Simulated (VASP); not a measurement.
Wanted: the native input for a VASP 6.6.1 run.

```yaml
Task: single point
Functional: PBE
Potentials_or_basis: VASP PAW PBE potentials, release 64 (Nb_sv, Te)
Cutoff: 520 eV
k_mesh: 10 × 10 × 10
Occupations: gaussian, width 0.05 eV
Spin: collinear spin
Starting_moments: "[1.66, 0.0] μB"
Dipole_correction: no
Further_INCAR_settings: ALGO = Normal; EDIFF = 1e-06; NBANDS = 20
```

The structure of NbTe lies in POSCAR:

```
NbTe
1.0
    0.0000000000      3.1846619175      3.1846619175
    3.1846619175      0.0000000000      3.1846619175
    3.1846619175      3.1846619175      0.0000000000
Nb Te
1 1
Direct
    0.0031400507      0.0031400507     -0.0031400507
    0.2500000000      0.2500000000      0.2500000000
```

This cell differs from its parent crystal: atom 1 (Nb) moved 0.02 Å along z.

One way to write it, as run:

INCAR

```
  PREC = Accurate
  ENCUT = 520
  EDIFF = 1E-6
  ISMEAR = 0
  SIGMA = 0.05
  LREAL = False
  LASPH = True
  NELM = 150
  ALGO = Normal
  ISIF = 2
  LWAVE = False
  LCHARG = False
  ISPIN = 2
  MAGMOM = 1.66 0
  LORBIT = 11
  LMAXMIX = 4
  GGA = PE
  NBANDS = 20
```

KPOINTS

```
Automatic mesh
0
Gamma
  10 10 10
```

Potentials or basis: VASP PAW PBE potentials, release 64 (Nb_sv, Te).

Command:

```console
$ cat potpaw_PBE.64/Nb_sv/POTCAR potpaw_PBE.64/Te/POTCAR > POTCAR
$ mpirun -np 1 vasp_std > vasp.out
```

Results of the run:

| Item | Value |
| --- | --- |
| Pressure | -0.1 GPa |
| Largest force | 0.159 eV/Å |
| Net moment | 2.21 μB per cell |
| Site moments | Nb +1.59; Te -0.05 μB |
| Valence electrons inside the program's atomic spheres | Nb 10.67; Te 3.50 |

Caveat: the cell differs from its parent crystal (atom 1 (Nb) moved 0.02 Å along z).

Run time: 4.4 min on 1 thread of Intel(R) Xeon(R) Platinum 8488C (Sapphire Rapids), on a shared host, peak memory 0.49 GiB.
